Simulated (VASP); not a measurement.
# C41O in VASP: a series of runs

C41O is run at these levels: PBE+D3(BJ); tasks: single point.

Program: VASP 6.6.1. These are calculated values, not measurements. Logs are shortened: lines on timing, memory, paths and dates and some standing lists are left out, and cuts for length are marked.

## 1. The cell of the first run

The cell holds a slab with vacuum, 42 atoms: a = 7.295 Å, b = 8.539 Å, c = 23.581 Å, α = 90.00°, β = 90.00°, γ = 112.97°.

## 2. Single point, PBE+D3(BJ)

File INCAR:

```
SYSTEM = C41O
  ALGO = Normal
  DIPOL = 0.5 0.5 0.285
  EDIFF = 1E-6
  ENCUT = 520
  GGA = PE
  IDIPOL = 3
  ISIF = 2
  ISMEAR = 0
  IVDW = 12
  LASPH = .True.
  LCHARG = .True.
  LDIPOL = .True.
  LELF = .True.
  LREAL = Auto
  LUSENCCL = .False.
  LVACPOTAV = .True.
  LVHAR = .True.
  LWAVE = .False.
  NBANDS = 112
  NELM = 60
  PREC = Accurate
  SIGMA = 0.05
```

File KPOINTS:

```
k-points
0
Gamma
  4 4 1
  0 0 0
```

File POSCAR:

```
C41O
1.0
    7.2946484380      0.0000000000      0.0000000000
   -3.3317658956      7.8620301879      0.0000000000
    0.0000000000      0.0000000000     23.5809581711
C O
41 1
Direct
    0.2500899670      0.1666966556      0.1696283913
    0.2500899670      0.6666966556      0.1696283913
    0.7500899670      0.1666966556      0.1696283913
    0.7500899670      0.6666966556      0.1696283913
    0.2499100331      0.3333033444      0.1696283913
    0.2499100331      0.8333033444      0.1696283913
    0.7499100330      0.3333033444      0.1696283913
    0.7499100331      0.8333033444      0.1696283913
    0.2500899670      0.4166966557      0.2218942371
    0.2500899670      0.9166966557      0.2218942371
    0.7500899670      0.4166966557      0.2218942371
    0.7500899670      0.9166966557      0.2218942371
    0.2499100331      0.0833033444      0.2218942371
    0.2499100331      0.5833033444      0.2218942371
    0.7499100331      0.0833033444      0.2218942371
    0.7499100331      0.5833033444      0.2218942371
    0.2500106166      0.1676584830      0.2741412246
    0.2500106166      0.6676584830      0.2741412246
    0.7500106166      0.1676584830      0.2741412246
    0.7500106166      0.6676584830      0.2741412246
    0.2499893834      0.3323415170      0.2741412246
    0.2499893834      0.8323415170      0.2741412246
    0.7499893834      0.3323415170      0.2741412246
    0.7499893834      0.8323415170      0.2741412246
    0.2500643137      0.4183240206      0.3266192408
    0.2500643137      0.9183240206      0.3266192408
    0.7500643137      0.4183240206      0.3266192408
    0.7500643137      0.9183240206      0.3266192408
    0.2499356863      0.0816759794      0.3266192408
    0.2499356863      0.5816759794      0.3266192408
    0.7499356863      0.0816759794      0.3266192408
    0.7499356863      0.5816759794      0.3266192408
    0.2498811848      0.1772167637      0.3744953071
    0.2498811848      0.6772167637      0.3744953071
    0.7498811848      0.1772167637      0.3744953071
    0.7498811848      0.6772167637      0.3744953071
    0.2501188152      0.3227832363      0.3744953071
    0.2501188152      0.8227832363      0.3744953071
    0.7501188152      0.3227832363      0.3744953071
    0.7501188152      0.8227832363      0.3744953071
    0.4998811848      0.4272167637      0.5504847630
    0.4998811848      0.4272167637      0.5017166005
```

Potentials or basis: VASP PAW PBE potentials, release 64 (C, O).

On the command line:

```
cat potpaw_PBE.64/C/POTCAR potpaw_PBE.64/O/POTCAR > POTCAR
mpirun -np 1 vasp_std > vasp.out
```

OUTCAR:

```text
SYSTEM = C41O
   EDIFF = 1E-6
   ENCUT = 520
   GGA = PE
   ISIF = 2
   ISMEAR = 0
   IVDW = 12
   LASPH = .True.
   LREAL = Auto
   NELM = 60
   PREC = Accurate
 IVDW          = 12

 ion  position               nearest neighbor table
   1  0.250  0.167  0.170-  13 1.42   5 1.42
   2  0.250  0.667  0.170-  14 1.42   6 1.42
   3  0.750  0.167  0.170-  15 1.42   7 1.42
   4  0.750  0.667  0.170-  16 1.42   8 1.42
   5  0.250  0.333  0.170-   9 1.42   1 1.42
   6  0.250  0.833  0.170-  10 1.42   2 1.42
   7  0.750  0.333  0.170-  11 1.42   3 1.42
   8  0.750  0.833  0.170-  12 1.42   4 1.42
   9  0.250  0.417  0.222-   5 1.42  14 1.42  21 1.43
  10  0.250  0.917  0.222-   6 1.42  13 1.42  22 1.43
  11  0.750  0.417  0.222-   7 1.42  16 1.42  23 1.43
  12  0.750  0.917  0.222-   8 1.42  15 1.42  24 1.43
  13  0.250  0.083  0.222-   1 1.42  10 1.42  17 1.43
  14  0.250  0.583  0.222-   2 1.42   9 1.42  18 1.43
[... 16 lines left out ...]
  31  0.750  0.082  0.327-  35 1.39  28 1.40  19 1.44
  32  0.750  0.582  0.327-  36 1.39  27 1.40  20 1.44
  33  0.250  0.177  0.374-  37 1.24  29 1.39
  34  0.250  0.677  0.374-  38 1.24  30 1.39
  35  0.750  0.177  0.374-  39 1.24  31 1.39
  36  0.750  0.677  0.374-  40 1.24  32 1.39
  37  0.250  0.323  0.374-  33 1.24  25 1.39
  38  0.250  0.823  0.374-  34 1.24  26 1.39
  39  0.750  0.323  0.374-  35 1.24  27 1.39
  40  0.750  0.823  0.374-  36 1.24  28 1.39
  41  0.500  0.427  0.550-  42 1.15
  42  0.500  0.427  0.502-  41 1.15

  LATTYP: Found a simple monoclinic cell.
 ALAT       =     7.2946484380
 B/A-ratio  =     3.2326380595
 C/A-ratio  =     1.1705654015
 COS(beta)  =    -0.3901884672

  Lattice vectors:

 A1 = (   7.2946484380,   0.0000000000,   0.0000000000)
 A2 = (   0.0000000000,   0.0000000000, -23.5809581711)
 A3 = (  -3.3317658956,   7.8620301879,   0.0000000000)

Analysis of symmetry for initial positions (statically):
=====================================================================
 Subroutine PRICEL returns:
 Original cell was already a primitive cell.

 Routine SETGRP: Setting up the symmetry group for a
 simple monoclinic supercell.

 Subroutine GETGRP returns: Found  1 space group operations
 (whereof  1 operations were pure point group operations)
 out of a pool of  4 trial point group operations.

The static configuration has the point symmetry C_1 .

Analysis of symmetry for dynamics (positions and initial velocities):
=====================================================================
 Subroutine PRICEL returns:
 Original cell was already a primitive cell.

 Routine SETGRP: Setting up the symmetry group for a
 simple monoclinic supercell.

 Subroutine GETGRP returns: Found  1 space group operations
 (whereof  1 operations were pure point group operations)
 out of a pool of  4 trial point group operations.

The dynamic configuration has the point symmetry C_1 .

 Subroutine INISYM returns: Found  1 space group operations
 (whereof  1 operations are pure point group operations),
 and found     1 'primitive' translations

----------------------------------------------------------------------------------------

                                     Primitive cell

  volume of cell :    1352.3855

  direct lattice vectors                    reciprocal lattice vectors
     7.294648438  0.000000000  0.000000000     0.137086798  0.058094552 -0.000000000
    -3.331765896  7.862030188  0.000000000     0.000000000  0.127193610  0.000000000
     0.000000000  0.000000000 23.580958171     0.000000000 -0.000000000  0.042407098

  length of vectors
     7.294648438  8.538863078 23.580958171     0.148888439  0.127193610  0.042407098

  position of ions in fractional coordinates (direct lattice)
     0.250089967  0.166696656  0.169628391
     0.250089967  0.666696656  0.169628391
     0.750089967  0.166696656  0.169628391
     0.750089967  0.666696656  0.169628391
     0.249910033  0.333303344  0.169628391
     0.249910033  0.833303344  0.169628391
[... 34 lines left out ...]
     0.499881185  0.427216764  0.550484763
     0.499881185  0.427216764  0.501716601

  ion indices of the primitive-cell ions
   primitive index   ion index
                 1           1
                 2           2
                 3           3
                 4           4
                 5           5
                 6           6
[... 34 lines left out ...]
                41          41
                42          42

----------------------------------------------------------------------------------------

 KPOINTS: k-points

Automatic generation of k-mesh.
 Grid dimensions read from file:
 generate k-points for:    4    4    1

 Generating k-lattice:

  Cartesian coordinates                     Fractional coordinates (reciprocal lattice)
     0.034271700  0.014523638 -0.000000000     0.250000000  0.000000000  0.000000000
     0.000000000  0.031798402  0.000000000     0.000000000  0.250000000  0.000000000
     0.000000000 -0.000000000  0.042407098     0.000000000  0.000000000  1.000000000

  Length of vectors
     0.037222110  0.031798402  0.042407098

  Shift w.r.t. Gamma in fractional coordinates (k-lattice)
     0.000000000  0.000000000  0.000000000

 Subroutine IBZKPT returns following result:
 ===========================================

 Found     10 irreducible k-points:

 Following reciprocal coordinates:
            Coordinates               Weight
  0.000000  0.000000  0.000000      1.000000
  0.250000  0.000000  0.000000      2.000000
  0.500000  0.000000  0.000000      1.000000
  0.000000  0.250000  0.000000      2.000000
  0.250000  0.250000  0.000000      2.000000
  0.500000  0.250000  0.000000      2.000000
 -0.250000  0.250000  0.000000      2.000000
  0.000000  0.500000  0.000000      1.000000
  0.250000  0.500000  0.000000      2.000000
  0.500000  0.500000  0.000000      1.000000
   k-points           NKPTS =     10   k-points in BZ     NKDIM =     10   number of bands    NBANDS=    112
   number of dos      NEDOS =    301   number of ions     NIONS =     42
   total plane-waves  NPLWV = 622080
   dimension x,y,z NGX =    54 NGY =   64 NGZ =  180
   dimension x,y,z NGXF=   108 NGYF=  128 NGZF=  360
   ions per type =              41   1
   NGX,Y,Z   is equivalent  to a cutoff of  12.31, 12.46, 12.69 a.u.
   NGXF,Y,Z  is equivalent  to a cutoff of  24.61, 24.92, 25.38 a.u.
 SYSTEM =  C41O
   PREC   = accura    normal or accurate (medium, high low for compatibility)
   ISTART =      0    job   : 0-new  1-cont  2-samecut
   ICHARG =      2    charge: 1-file 2-atom 10-const
   ISPIN  =      1    spin polarized calculation?
   LNONCOLLINEAR =      F non collinear calculations
   LSORBIT =      F    spin-orbit coupling
   LASPH  =      T    aspherical Exc in radial PAW
   ENCUT  =  520.0 eV  38.22 Ry    6.18 a.u.  13.56 15.88 43.84*2*pi/ulx,y,z
   NELM   =     60;   NELMIN=  2; NELMDL= -5     # of ELM steps
   EDIFF  = 0.1E-05   stopping-criterion for ELM
   LREAL  =      T    real-space projection
   EDIFFG = 0.1E-04   stopping-criterion for IOM
   NSW    =      0    number of steps for IOM
   IBRION =     -1    ionic relax: 0-MD 1-quasi-New 2-CG
   NFREE  =      0    steps in history (QN), initial steepest desc. (CG)
   ISIF   =      2    stress and relaxation
   ISYM   =      2    0-nonsym 1-usesym 2-fastsym
   POTIM  = 0.5000    time-step for ionic-motion
   TEBEG  =    0.0;   TEEND  =   0.0 temperature during run
   PSTRESS=    0.0 pullay stress
   NELECT =     170.0000    total number of electrons
   NUPDOWN=      -1.0000    fix difference up-down
   EMIN   =  10.00;   EMAX   =-10.00  energy-range for DOS
   EFERMI =   0.00;   METHOD = LEGACY
   ISMEAR =     0;   SIGMA  =   0.05  broadening in eV -4-tet -1-fermi 0-gaus
   EFERMI_NEDOS =   21; number of points for ismear=-14 and -15
   IALGO  =     38    algorithm
   IMIX   =      4    mixing-type and parameters
     AMIX     =   0.40;   BMIX     =  1.00
     AMIX_MAG =   1.60;   BMIX_MAG =  1.00
  volume/ion in A,a.u.               =      32.20       217.29
  Fermi-wavevector in a.u.,A,eV,Ry     =   0.820083  1.549732  9.150402  0.672536
  Thomas-Fermi vector in A             =   1.931002
   LORBIT       =      0    0 simple, 1 ext, 2 COOP (PROOUT), +10 PAW based schemes
   GGA     = PE    functional components
   LHFCALC =     F    Hartree Fock is set to
   AEXX    =    0.0000 exact exchange contribution
   IVDW    =    12    specifies the selected vdW correction
   LEPSILON=     F    determine dielectric tensor
   LRPA    =     F    only Hartree local field effects (RPA)
 non-spin polarized calculation
 Gauss-broadening in eV      SIGMA  =   0.05
  energy-cutoff  :      520.00
  volume of cell :     1352.39
 maximum number of plane-waves:     36453
   NGX = 27   NGY = 31   NGZ = 87

 dipolmoment           0.000000      0.000000      0.122504 electrons x Angstroem

 number of electron     169.9999997 magnetization

 dipolmoment           0.000000      0.000000     -0.280606 electrons x Angstroem

 Free energy of the ion-electron system (eV)
  ---------------------------------------------------
  ext. energy  EPLUGINS =         0.00000000
  ---------------------------------------------------
  free energy    TOTEN  =      -344.85987067 eV

  energy without entropy =     -344.84390241  energy(sigma->0) =     -344.85188654

 E-fermi :  -3.2573     XC(G=0):  -3.7259

 val. band max:       -3.2610831810   @ k =   0.5000   0.2500   0.0000
 cond. band min:      -3.2512791081   @ k =  -0.2500   0.2500   0.0000
 fundamental gap:      0.0098040729
 Fermi energy:        -3.2573010544

 k-point     1 :       0.0000    0.0000    0.0000
  band No.  band energies     occupation
      1     -26.9238      2.00000
      2     -22.0232      2.00000
      3     -21.7435      2.00000
      4     -20.6500      2.00000
      5     -20.5253      2.00000
      6     -20.3891      2.00000
[... 89 lines left out ...]
     96      -1.1987      0.00000
     97      -1.0483      0.00000

 k-point     2 :       0.2500    0.0000    0.0000
  band No.  band energies     occupation
      1     -26.9237      2.00000
      2     -21.9843      2.00000
      3     -21.7867      2.00000
      4     -20.6510      2.00000
      5     -20.5640      2.00000
      6     -20.3495      2.00000
[... 889 lines left out ...]
     96      -0.3349      0.00000
     97      -0.3345      0.00000
 [bands above 97 left out]

------------------------ aborting loop because EDIFF is reached ----------------------------------------

 Edisp (eV)   -4.74771

 E8    (eV) :    -1.4119

  FORCE on cell =-STRESS in cart. coord.  units (eV):
  Direction    XX          YY          ZZ          XY          YZ          ZX
  --------------------------------------------------------------------------------------
  -------------------------------------------------------------------------------------
  Total       0.01787    -5.60598   -10.86187     2.38665     0.03271     0.03148
  in kB       0.02116    -6.64143   -12.86811     2.82748     0.03875     0.03729
  external pressure =       -6.50 kB  Pullay stress =        0.00 kB

 VOLUME and BASIS-vectors are now :
 -----------------------------------------------------------------------------
  energy-cutoff  :      520.00
  volume of cell :     1352.39
      direct lattice vectors                 reciprocal lattice vectors
     7.294648438  0.000000000  0.000000000     0.137086798  0.058094552 -0.000000000
    -3.331765896  7.862030188  0.000000000     0.000000000  0.127193610  0.000000000
     0.000000000  0.000000000 23.580958171     0.000000000 -0.000000000  0.042407098

 POSITION                                       TOTAL-FORCE (eV/Angst)
 -----------------------------------------------------------------------------------
      1.26892      1.31057      4.00000        -2.577972      6.077642      1.102616
     -0.39696      5.24159      4.00000        -2.574695      6.076790      1.103253
      4.91625      1.31057      4.00000        -2.574049      6.077028      1.102829
      3.25037      5.24159      4.00000        -2.577439      6.076046      1.103096
      0.71252      2.62044      4.00000         2.577480     -6.077619      1.102668
     -0.95337      6.55146      4.00000         2.574018     -6.076587      1.103326
[... 34 lines left out ...]
      2.22307      3.35879     12.98096         0.004575     -0.007458     -0.736700
      2.22307      3.35879     11.83096         0.013580      0.015032      0.727830
 -----------------------------------------------------------------------------------
    total drift:                                0.007641     -0.004827     -0.077363

  FREE ENERGIE OF THE ION-ELECTRON SYSTEM (eV)
  ---------------------------------------------------
  free  energy   TOTEN  =      -349.6075846950 eV

  energy  without entropy=     -349.5916164324  energy(sigma->0) =     -349.59960056

 vacuum level on the upper side and lower side of the slab         2.368         3.254
```

It took 6.6 min on 1 × NVIDIA H100 80GB with 1 thread of AMD EPYC 7R13 (Zen 3), shared host; peak memory 2.4 GiB.

What came out:

```
Free energy                : -349.6076 eV
Largest force              : 6.693 eV/Å
Band gap on the k mesh     : 0.01 eV (least direct gap 0.03 eV)
Dispersion energy per atom : -0.113 eV
```

Forces in eV/Å, atoms in the order of the input:
```
C   -2.578  6.078  1.103
C   -2.575  6.077  1.103
C   -2.574  6.077  1.103
C   -2.577  6.076  1.103
C    2.577 -6.078  1.103
C    2.574 -6.077  1.103
C    2.574 -6.077  1.103
C    2.577 -6.075  1.103
C   -0.162  0.380 -1.156
C   -0.161  0.381 -1.158
C   -0.161  0.381 -1.156
C   -0.162  0.379 -1.157
C    0.162 -0.378 -1.156
C    0.161 -0.380 -1.157
C    0.160 -0.380 -1.157
C    0.162 -0.380 -1.156
C    0.004 -0.007  0.012
C    0.002 -0.004  0.016
C    0.002 -0.006  0.016
C    0.001 -0.004  0.016
C    0.000  0.004  0.013
C   -0.002  0.004  0.017
C   -0.002  0.004  0.016
C   -0.003  0.006  0.015
C    0.006  0.019  0.007
C    0.001  0.020 -0.010
C   -0.001  0.023 -0.001
C    0.006  0.017 -0.009
C   -0.011 -0.010 -0.006
C   -0.003 -0.021 -0.009
C   -0.002 -0.016 -0.010
C   -0.003 -0.024  0.002
C    0.032 -0.071  0.050
C    0.033 -0.076  0.047
C    0.028 -0.073  0.055
C    0.033 -0.063  0.035
C   -0.040  0.053  0.020
C   -0.032  0.076  0.048
C   -0.028  0.069  0.039
C   -0.035  0.069  0.057
C    0.005 -0.007 -0.737
O    0.014  0.015  0.728
```

## 3. Single point, PBE+D3(BJ)

File INCAR:

```
PREC     = Accurate       # precision mode
ENCUT    = 520            # plane-wave cutoff, eV
EDIFF    = 1E-6           # SCF threshold, eV
ISMEAR   = 0              # smearing method
SIGMA    = 0.05           # smearing width, eV
LREAL    = Auto         
LASPH    = True           # aspherical terms in the spheres
NELM     = 60             # most SCF steps
ALGO     = Normal         # electronic algorithm
ISIF     = 2              # what is computed and relaxed
LWAVE    = False          # write WAVECAR
LCHARG   = True           # write CHGCAR
LDIPOL   = True         
IDIPOL   = 3            
DIPOL    = 0.5 0.5 0.285
GGA      = PE             # functional
IVDW     = 12             # dispersion correction
LELF     = True           # ELF
LVHAR    = True         
LVACPOTAV= True         
NBANDS   = 112            # bands
LUSENCCL = False
```

File KPOINTS:

```
Automatic mesh
0
Gamma
  4 4 1
```

Edit POSCAR of step 2 so:

```diff
@@ -48,3 +48,3 @@
     0.7501188152      0.8227832363      0.3744953071
-    0.4998811848      0.4272167637      0.5504847630
-    0.4998811848      0.4272167637      0.5017166005
+    0.2498811848      0.3022167637      0.5504847630
+    0.2498811848      0.3022167637      0.5017166005
```

Potentials or basis: VASP PAW PBE potentials, release 64 (C, O).

On the command line:

```
cat potpaw_PBE.64/C/POTCAR potpaw_PBE.64/O/POTCAR > POTCAR
mpirun -np 1 vasp_std > vasp.out
```

Wall time 6.7 min (1 × NVIDIA H100 80GB with 1 thread of AMD EPYC 7R13 (Zen 3), shared host); peak memory 2.4 GiB.

The run converged. Its results:

```yaml
Free_energy: -349.5508 eV
Largest_force: 6.697 eV/Å
Band_gap_on_the_k_mesh: 0.01 eV (least direct gap 0.03 eV)
Dispersion_energy_per_atom: -0.113 eV
```

Forces in eV/Å, atoms in the order of the input:
```
C   -2.578  6.082  1.101
C   -2.575  6.075  1.103
C   -2.575  6.076  1.103
C   -2.575  6.075  1.103
C    2.578 -6.082  1.101
C    2.575 -6.075  1.103
C    2.575 -6.076  1.103
C    2.575 -6.076  1.103
C   -0.161  0.379 -1.155
C   -0.161  0.381 -1.158
C   -0.161  0.380 -1.156
C   -0.161  0.380 -1.157
C    0.159 -0.376 -1.156
C    0.161 -0.381 -1.158
C    0.161 -0.381 -1.156
C    0.161 -0.381 -1.157
C    0.006 -0.015  0.004
C    0.001 -0.002  0.016
C    0.002 -0.005  0.017
C    0.002 -0.005  0.017
C   -0.002  0.004  0.007
C   -0.001  0.001  0.017
C   -0.002  0.005  0.017
C   -0.002  0.005  0.017
C    0.007  0.009  0.016
C    0.000  0.024 -0.012
C    0.001  0.021 -0.011
C    0.002  0.022 -0.011
C   -0.018  0.018 -0.009
C   -0.001 -0.023 -0.015
C   -0.001 -0.021 -0.011
C   -0.002 -0.022 -0.011
C    0.034 -0.077 -0.003
C    0.033 -0.075  0.049
C    0.037 -0.081  0.051
C    0.035 -0.082  0.050
C   -0.013  0.028 -0.100
C   -0.033  0.074  0.048
C   -0.036  0.082  0.052
C   -0.036  0.082  0.049
C   -0.002 -0.002 -0.710
O   -0.011  0.032  0.897
```

Levels at points of the mesh, in eV from the valence-band top:
```csv
k point,band 82,band 83,band 84,band 85,band 86,band 87,band 88,band 89
"(0.00, 0.00, 0.00)",-0.86,-0.80,-0.20,-0.02,0.04,0.58,0.64,0.74
"(0.50, 0.00, 0.00)",-0.91,-0.91,-0.14,-0.13,0.24,0.25,0.83,0.84
"(0.00, 0.50, 0.00)",-1.03,-1.03,-1.02,-1.02,0.58,0.58,0.60,0.61
"(0.50, 0.50, 0.00)",-1.11,-1.11,-0.76,-0.76,0.48,0.48,0.70,0.70
```
